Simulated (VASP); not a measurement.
A run of VASP 6.6.1 is set up as follows.

The input INCAR:

```
SYSTEM = MnO2
PREC = Accurate ; ENCUT = 700
EDIFF = 1E-6 ; ISMEAR = -1
SIGMA = 0.03 ; LREAL = .False.
LASPH = .True. ; NELM = 120
ALGO = Normal ; ISIF = 2
LWAVE = .False. ; LCHARG = .False.
GGA = CA ; NBANDS = 20
GGA_COMPAT = .False.
```

KPOINTS

```
regular mesh
0
Gamma
  11 11 6
  0 0 0
```

The input POSCAR:

```
MnO2
1.0
    2.9126037410      0.0000000000      0.0000000000
   -1.4563018705      2.5223888309      0.0000000000
    0.0000000000      0.0000000000      4.6916199912
Mn O
1 2
Direct
    0.0000000000      0.0000000000      0.5000000000
    0.6666666667      0.3333333333      0.2937074300
    0.3333333333      0.6666666667      0.7062925700
```

Potentials or basis: VASP PAW LDA potentials, release 64 (Mn_sv, O).

Launch:

```sh
$ cat potpaw_LDA.64/Mn_sv/POTCAR potpaw_LDA.64/O/POTCAR > POTCAR
$ mpirun -np 1 vasp_std > vasp.out
```

Question: What does it give for the pressure?

Answer: -26.7 GPa.

Question: Estimate the largest force.

Answer: 1.627 eV/Å.

Forces in eV/Å, atoms in the order of the input:
```
Mn   0.000  0.000  0.000
O    0.000  0.000  1.627
O    0.000  0.000 -1.627
```

Caveat: the stress differs along the axes, from -32 to -17 GPa; an odd number of electrons without spin polarisation forces a metal; a magnetic or distorted state may lie lower; the run has no spin polarisation; semilocal functionals often make such compounds metallic where correlation or magnetic order opens a gap, which also shifts bond lengths. Spin polarisation is off, so any magnetic state and its effect on volume and gap are missing.

The LDA single point behind this (3 atoms in its input) needed 56 s of wall time on one MPI rank of AMD EPYC 9R45 (Zen 5). The host was shared with other jobs, which can slow a run.
